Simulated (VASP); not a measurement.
Nb2Te5, 7 atoms in the cell. Symmetry: P6/mmm, No. 191, hexagonal system. The conventional cell has a = 5.420 Å, b = 5.420 Å, c = 8.164 Å, α = 90.00°, β = 90.00°, γ = 120.00°. Nb (site symmetry 6mm) has 1 Nb at 2.11 Å within 2.8 Å. Te (site symmetry -6m2) has 8 Te at 3.13 to 4.08 Å within 4.1 Å. Within 4.1 Å of Te (site symmetry -6m2) lie 5 Te at 3.13 to 4.08 Å and 6 Nb at 3.30 Å. Te (site symmetry 6/mmm) has 2 Nb at 3.03 Å and 6 Te at 3.13 Å within 4.0 Å. The cell was generated, and may not be a known phase.

| Property | Result |
| --- | --- |
| Program | VASP 6.6.1 |
| Task | single point |
| Functional | PBE |
| Potentials or basis | VASP PAW PBE potentials, release 64 (Nb_sv, Te) |
| Cutoff | 500 eV |
| k mesh | 3 × 3 × 2 |
| Occupations | gaussian, width 0.2 eV |
| Spin | no spin polarisation |
| Dipole correction | no |
| Further INCAR settings | ALGO = Normal; EDIFF = 1e-06; NBANDS = 37 |

Potentials or basis: VASP PAW PBE potentials, release 64 (Nb_sv, Te).

The run is started by

```console
$ cat potpaw_PBE.64/Nb_sv/POTCAR potpaw_PBE.64/Te/POTCAR > POTCAR
$ mpirun -np 1 vasp_std > vasp.out
```

Hardware: 1 thread of Intel(R) Xeon(R) Processor (Emerald Rapids) (shared host).

**Question.** Estimate the wall time of this run.

**Answer.** Wall time 51 s on 1 thread of Intel(R) Xeon(R) Processor (Emerald Rapids), on a shared host, peak memory 0.3 GiB. Counts: scf iterations 15, k points 6.
